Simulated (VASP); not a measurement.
Write the native input for VASP 6.6.1 that does the following.

```yaml
Task: relaxation of cell and atoms
Functional: LDA
Potentials_or_basis: VASP PAW LDA potentials, release 64 (C, Si)
Cutoff: 600 eV
k_mesh: 16 × 16 × 16
Occupations: gaussian, width 0.02 eV
Spin: no spin polarisation
Target_pressure: 187.5 GPa
Dipole_correction: no
Further_INCAR_settings: ALGO = Normal; EDIFF = 1e-07; IBRION = 2; EDIFFG = -0.004; NSW = 70; ISIF = 3
```

The structure of SiC lies in POSCAR:

```
SiC
1.0
    0.0000000000      1.7891776428      1.7891776428
    1.7891776428      0.0000000000      1.7891776428
    1.7891776428      1.7891776428      0.0000000000
C Si
1 1
Direct
    0.0000000000      0.0000000000      0.0000000000
    0.5000000000      0.5000000000      0.5000000000
```

The input as run:

INCAR

```
ALGO = Normal
EDIFF = 1E-7
EDIFFG = -0.004
ENCUT = 600
GGA = CA
GGA_COMPAT = False
IBRION = 2
ISIF = 3
ISMEAR = 0
LASPH = True
LCHARG = False
LREAL = False
LWAVE = False
NELM = 120
NELMIN = 4
NSW = 70
PREC = Accurate
PSTRESS = 1875.0
SIGMA = 0.02
```

KPOINTS

```
k-points
0
Gamma
  16 16 16
```

Potentials or basis: VASP PAW LDA potentials, release 64 (C, Si).

The run is started by

```bash
$ cat potpaw_LDA.64/C/POTCAR potpaw_LDA.64/Si/POTCAR > POTCAR
$ mpirun -np 1 vasp_std > vasp.out
```

Results of the run:

The relaxed volume is 5.73 Å³/atom and the relaxed cell is a = 2.531 Å, b = 2.531 Å, c = 2.531 Å, α = 60.00°, β = 60.00°, γ = 60.00°. The space group after relaxing (to 0.1 Å) is Fm-3m (No. 225), the energy change on relaxing (the run minimises the enthalpy) is -6.7 meV/atom and the ionic steps are 3. The pressure after relaxing is 187.5 GPa and the band gap on the k mesh is 0.52 eV (least direct gap 6.44 eV).

Caveat: the cell is relaxed towards a set pressure, so the run minimises the enthalpy, not the energy; semilocal functionals underestimate gaps, and a narrow one can read as zero.

Wall time 19 s on 1 thread of Intel(R) Xeon(R) Platinum 8259CL CPU @ 2.50GHz (Skylake/Cascade Lake) (shared host), peak memory 0.12 GiB.
